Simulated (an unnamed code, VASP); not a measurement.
# Two plane-wave programs on SnO

File INCAR:

```
SYSTEM = SnO
PREC     = Accurate       ! precision mode
ENCUT    = 1340           ! plane-wave cutoff, eV
EDIFF    = 1E-6           ! SCF threshold, eV
ISMEAR   = 0              ! smearing method
SIGMA    = 0.01           ! smearing width, eV
LREAL    = .FALSE.        ! projectors in reciprocal space
LASPH    = .TRUE.         ! aspherical terms in the spheres
NELM     = 120            ! most SCF steps
ALGO     = Normal         ! electronic algorithm
ISIF     = 2              ! what is computed and relaxed
LWAVE    = .FALSE.        ! write WAVECAR
LCHARG   = .FALSE.        ! write CHGCAR
GGA      = CA             ! functional
NBANDS   = 28             ! bands
GGA_COMPAT= .FALSE.
```

KPOINTS

```
regular mesh
0
G
  4 3 3
  0 0 0
```

Contents of POSCAR:

```
SnO
1.0
    3.3550050000      0.0000000000      0.0000000000
    0.0000000000      5.6741040000      0.0000000000
    0.0000000000      0.0000000000      4.2219700000
Sn O
2 2
Direct
    0.0003363374      0.2001646960      0.4977201338
    0.4917946046      0.7518933675     -0.0002834247
   -0.0022113573      0.8725165310      0.7266063613
    0.4960781802      0.0852888199      0.2290874116
```

Input for the unnamed code:

```yaml
crystal:
  lattice:
    - [3.355005, 0.0, 0.0]
    - [0.0, 5.674104, 0.0]
    - [0.0, 0.0, 4.22197]
  atoms:
    - { symbol: Sn, position: [0.00033633736645332805, 0.20016469604309584, 0.49772013377333446] }
    - { symbol: Sn, position: [0.49179460459122815, 0.7518933675074357, -0.0002834247434475653] }
    - { symbol: O, position: [-0.002211357343082464, 0.8725165309886906, 0.7266063613475569] }
    - { symbol: O, position: [0.49607818018490285, 0.0852888199289171, 0.22908741159876428] }
kpoints:
  mp_grid:
    grid: [4, 3, 3]
hamiltonian:
  xc: lda
scf:
  occupations:
    method: fixed
output:
  forces: true
```

Alike in both runs: task single point; functional LDA; k mesh 4 × 3 × 3; no spin polarisation.

|  | VASP | unnamed code |
| --- | --- | --- |
| version | VASP 6.6.1 | unnamed code |
| potentials or method | VASP PAW LDA potentials, release 64 (Sn_d, O_h), cutoff 1340 eV | plane waves, PAW |
| occupations | gaussian, width 0.01 eV | fixed |
| valence electrons in the cell | 40 | 40 |

The unnamed code gave:

```
rms of the force components (eV/Å) : 0.153
```

Problem. What did VASP give for the same quantities?

Solution. rms of the force components (eV/Å): 0.161.

LDA's correlation is that of Perdew and Zunger in VASP and of Perdew and Wang (1992) in the unnamed code. Atom by atom the forces differ by 0.042 eV/Å (rms over components).

The k mesh is coarse, so the values compare programs but aren't converged.
